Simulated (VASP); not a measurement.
A run of VASP 6.6.1 is set up as follows.

Contents of INCAR:

```
ALGO = Normal
DIPOL = 0.5 0.5 0.300
EDIFF = 1E-6
ENCUT = 520
GGA = PS
GGA_COMPAT = False
IDIPOL = 3
ISIF = 2
ISMEAR = 1
LASPH = True
LCHARG = False
LDIPOL = True
LREAL = False
LWAVE = False
NBANDS = 20
NELM = 120
NELMDL = -8
PREC = Accurate
SIGMA = 0.001
```

File KPOINTS:

```
k-points
0
Gamma
  6 6 1
```

POSCAR

```
TeMoO
1.0
    3.2287902937      0.0000000000      0.0000000000
   -1.6143951469      2.7962144178      0.0000000000
    0.0000000000      0.0000000000     29.9731591336
Mo O Te
1 1 1
Direct
    0.0000000000      0.0000000000      0.3125316802
    0.3333333333      0.6666666667      0.3426671695
    0.6666666667      0.3333333333      0.2456070974
```

Potentials or basis: VASP PAW PBE potentials, release 64 (Mo_sv, O, Te).

The run is started by

```console
$ cat potpaw_PBE.64/Mo_sv/POTCAR potpaw_PBE.64/O/POTCAR potpaw_PBE.64/Te/POTCAR > POTCAR
$ mpirun -np 1 vasp_std > vasp.out
```

Predict the band gap on the k mesh.

zero (bands 13 and 14 overlap by 0.19 eV).

What does it give for the largest force?

0.281 eV/Å.

Forces in eV/Å, atoms in the order of the input:
```
Mo   0.000  0.000  0.281
O    0.000  0.000 -0.208
Te   0.000  0.000 -0.073
```

Caveat: the k points lie up to 0.37 Å⁻¹ apart; the PAW data sets were made with another functional, which shifts forces and pressure a little; spin-orbit coupling is left out, which moves the levels of the heavy elements.

The PBEsol single point behind this (3 atoms in its input) took 2 min (wall time) on one MPI rank of Intel Xeon 8481C. The host was shared, so the time is rough.
